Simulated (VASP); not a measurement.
Here is a VASP 6.6.1 calculation.

POSCAR

```
CaCoS3
1.0
    4.5413378425      0.0000000000      0.0000000000
    0.0000000000      4.5413378425      0.0000000000
    0.0000000000      0.0000000000      4.5413378425
Ca Co S
1 1 3
Direct
    0.0000000000      0.0000000000      0.0000000000
    0.5000000000      0.5000000000      0.5000000000
    0.5000000000      0.0000000000      0.5000000000
    0.5000000000      0.5000000000      0.0000000000
    0.0000000000      0.5000000000      0.5000000000
```

The input INCAR.step1:

```
ALGO     = Normal         # electronic algorithm
EDIFF    = 1E-6           # SCF threshold, eV
ENCUT    = 520            # plane-wave cutoff, eV
GGA      = PE             # functional
ISIF     = 2              # what is computed and relaxed
ISMEAR   = 0              # smearing method
ISPIN    = 2              # spin polarisation
LASPH    = T              # aspherical terms in the spheres
LCHARG   = T              # write CHGCAR
LMAXMIX  = 4              # l up to which the mixer works
LREAL    = F              # projectors in reciprocal space
LWAVE    = F              # write WAVECAR
MAGMOM   = 0 1.02 0.12 0.12 0.12 # initial moments
NBANDS   = 30             # bands
NELM     = 150            # most SCF steps
PREC     = Accurate       # precision mode
SIGMA    = 0.1            # smearing width, eV
```

Contents of KPOINTS.step1:

```
k-points
0
Gamma
  8 8 8
```

The input INCAR.step2:

```
ALGO     = Normal         # electronic algorithm
EDIFF    = 1E-6           # SCF threshold, eV
ENCUT    = 520            # plane-wave cutoff, eV
GGA      = PE             # functional
ICHARG   = 11             # starting density
ISIF     = 2              # what is computed and relaxed
ISMEAR   = -5             # smearing method
ISPIN    = 2              # spin polarisation
LASPH    = T              # aspherical terms in the spheres
LCHARG   = F              # write CHGCAR
LMAXMIX  = 4              # l up to which the mixer works
LORBIT   = 10             # projections on sites
LREAL    = F              # projectors in reciprocal space
LWAVE    = F              # write WAVECAR
MAGMOM   = 0 1.02 0.12 0.12 0.12 # initial moments
NEDOS    = 2001           # points of the DOS
NELM     = 150            # most SCF steps
PREC     = Accurate       # precision mode
SIGMA    = 0.1            # smearing width, eV
```

File KPOINTS.step2:

```
k-points
0
Gamma
  12 12 12
```

Potentials or basis: VASP PAW PBE potentials, release 64 (Ca_sv, Co, S).

Command:

```console
$ cat potpaw_PBE.64/Ca_sv/POTCAR potpaw_PBE.64/Co/POTCAR potpaw_PBE.64/S/POTCAR > POTCAR
$ cp INCAR.step1 INCAR
$ cp KPOINTS.step1 KPOINTS
$ mpirun -np 1 vasp_std > vasp.out
$ cp INCAR.step2 INCAR
$ cp KPOINTS.step2 KPOINTS
$ mpirun -np 1 vasp_std > vasp.out
```

Q: Predict the net moment.

A: 1.38 μB per cell.

Q: What does it give for the site moments?

A: Ca +0.01; Co +0.96; S +0.13 μB.

Caveat: a cell with one magnetic atom can't hold antiferromagnetic order, which such compounds often take.

Timing: the VASP run behind this (5 atoms in its input) took 2.8 min (wall time) on one MPI rank of Intel Xeon 6975P-C (Granite Rapids). The host was shared, so the time is rough.
